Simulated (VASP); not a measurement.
A run of VASP 6.6.1:

The input INCAR:

```
PREC = Accurate
ENCUT = 600
EDIFF = 1E-6
ISMEAR = 0
SIGMA = 0.1
LREAL = False
LASPH = True
NELM = 100
ALGO = Normal
ISIF = 3
LWAVE = False
LCHARG = False
GGA = PE
IBRION = 2
NSW = 90
EDIFFG = -0.04
```

Contents of KPOINTS:

```
regular mesh
0
Gamma
  6 4 4
```

Contents of POSCAR:

```
Be2Cd2S
1.0
    3.3062641500      0.0000000000      0.0000000000
    0.0000000000      4.8168278600      0.0000000000
    0.0000000000      0.0000000000      6.4062963000
Be Cd S
2 2 1
Direct
    0.0000000000      0.0000000000      0.8724896700
    0.0000000000      0.0000000000      0.1275103300
    0.5000000000      0.7555807100      0.0000000000
    0.5000000000      0.2444192900      0.0000000000
    0.5000000000      0.0000000000      0.5000000000
```

Potentials or basis: VASP PAW PBE potentials, release 64 (Be, Cd, S).

Launch:

```bash
$ cat potpaw_PBE.64/Be/POTCAR potpaw_PBE.64/Cd/POTCAR potpaw_PBE.64/S/POTCAR > POTCAR
$ mpirun -np 1 vasp_std > vasp.out
```

Hardware: 1 thread of Intel Xeon 8259CL, on a shared host.

How long does it take, and how much memory?

It took 36 min on 1 thread of Intel Xeon 8259CL (shared host), peak memory 0.31 GiB. Counts: scf iterations 193, k points 36, ion steps 21.
